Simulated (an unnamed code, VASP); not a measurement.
Cu3O2 in VASP and in the unnamed code

```
Cu O
1.0
     2.96253    1.71042    2.19771
    -2.96253    1.71042    2.19771
     0.00000   -3.42083    2.19771
Cu O
3 2
Cartesian
  -1.4813 -0.8552 2.1977
  1.4813 -0.8552 2.1977
  0.0000 1.7104 2.1977
  0.0000 0.0000 1.5621
  0.0000 0.0000 5.0311
```

Alike in both runs: task single point; functional r2SCAN; k mesh 12 × 12 × 12; occupations gaussian, width 0.1 eV; no spin polarisation.

```csv
,VASP,unnamed code
version,VASP 6.6.1,unnamed code
potentials or method,"VASP PAW PBE potentials, release 64 (Cu, O)","scalar-relativistic, plane waves, PAW"
plane-wave cutoff (eV),520,500
valence electrons in the cell,45,69
```

The unnamed code gave:

| Item | Value |
| --- | --- |
| gap on the k mesh at the Fermi level (eV) | none |
| pressure (GPa) | -4.9 |
| traceless stress, the component that is largest in VASP (GPa) | 1.29 |
| rms of the force components (eV/Å) | 0.106 |

Task: What did VASP give for the same quantities?

Result: gap on the k mesh at the Fermi level (eV): none; pressure (GPa): -3.8; traceless stress, the component that is largest in VASP (GPa): 0.54; rms of the force components (eV/Å): 0.065.

VASP's potentials were made for PBE, not for r2SCAN. Atom by atom the forces differ by 0.041 eV/Å (rms over components). A gap of «none» marks a metal or a gap that the smearing closes. The functional is the same, so the differences come from potentials, cutoffs and numerics. VASP's potentials hold 45 valence electrons a cell and the unnamed code's 69, so a difference there can come from the potentials and not from the codes.

Cost of the runs:

- unnamed code: 197 s of wall time on 1 thread of an Arm Neoverse V2, started by `dft run input.yaml --threads 1 --pin off --max-ram 2560MiB --backend cpu --events-out ev --progress --plain --runs-dir out`.

Each run was timed once on a host shared with other jobs, which can slow it. A run may also have computed things that aren't shown. The unnamed code was a development build.
